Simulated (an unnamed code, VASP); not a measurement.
# Two plane-wave programs on Ni

File INCAR:

```
PREC     = Accurate       # precision mode
ENCUT    = 520            # plane-wave cutoff, eV
EDIFF    = 1E-8           # SCF threshold, eV
ISMEAR   = -1             # smearing method
SIGMA    = 0.05           # smearing width, eV
LREAL    = F              # projectors in reciprocal space
LASPH    = T              # aspherical terms in the spheres
NELM     = 150            # most SCF steps
ALGO     = Normal         # electronic algorithm
ISIF     = 2              # what is computed and relaxed
LWAVE    = F              # write WAVECAR
LCHARG   = F              # write CHGCAR
ISPIN    = 2              # spin polarisation
MAGMOM   = 1.5            # initial moments
LORBIT   = 11             # projections on sites
LMAXMIX  = 4              # l up to which the mixer works
LEFG     = T            
NBANDS   = 15             # bands
```

File KPOINTS:

```
Automatic mesh
0
Gamma
  20 20 20
```

The input POSCAR:

```
Ni
1.0
    0.0000000000      1.7440558547      1.7440558547
    1.7440558547      0.0000000000      1.7440558547
    1.7440558547      1.7440558547      0.0000000000
Ni
1
Direct
    0.0000000000      0.0000000000      0.0000000000
```

Input for the unnamed code:

```yaml
crystal:
  lattice:
    - [0.0, 1.7440558547, 1.7440558547]
    - [1.7440558547, 0.0, 1.7440558547]
    - [1.7440558547, 1.7440558547, 0.0]
  atoms:
    - { symbol: Ni, position: [0.0, 0.0, 0.0], spin: 1.5 }
magnetization:
  spin_polarized: true
kpoints:
  mp_grid: { grid: [20, 20, 20] }
scf:
  occupations: { method: fermi_dirac, width: 0.05 }
hamiltonian:
  xc: lda
  pseudopotentials: { kind: paw }
output:
  forces: true
  stress: true
  eigenvalues: true
  efg: { contact_densities: true }
```

Change from the starting cell: volume scaled by 0.96, PAW files.

Alike in both runs: task electric field gradients; functional LDA; k mesh 20 × 20 × 20; occupations fermi-dirac, width 0.05 eV; collinear spin.

```csv
,VASP,unnamed code
version,VASP 6.6.1,unnamed code
potentials or method,"VASP PAW LDA potentials, release 64 (Ni)","PAW with the unnamed code's default frozen-core files, scalar-relativistic"
plane-wave cutoff (eV),520,420
valence electrons in the cell,10,18
```

```csv
,VASP,unnamed code,unnamed code less VASP
pressure (GPa),-12.3,-12.4,-0.06
net moment per atom (μB),0.60,0.62,+0.015
size of the moment on the site where the two differ most (μB),0.61,0.65,+0.040
```

LDA's correlation is that of Perdew and Zunger in VASP and of Perdew and Wang (1992) in the unnamed code. Site moments also hang on the region over which each program counts them. VASP's potentials hold 10 valence electrons a cell and the unnamed code's 18, so a difference there can come from the potentials and not from the codes.

Time and hardware:

|  | unnamed code | VASP |
| --- | --- | --- |
| wall time | 5.8 s | not given |
| run on | 1 thread | 1 core |
| processor | Intel Xeon Platinum 8488C (Sapphire Rapids) | Intel Xeon Platinum 8488C (Sapphire Rapids) |
| launch command | `dft run input.yaml --threads 1 --pin off --max-ram 3072MiB --backend cpu --events-out ev --progress --plain --runs-dir out` | `mpirun -np 1 vasp_std > vasp.out` |

Each time is that of a single run on a host shared with other jobs, which can slow it. A run may also have computed things that aren't shown. The unnamed code was a development build.
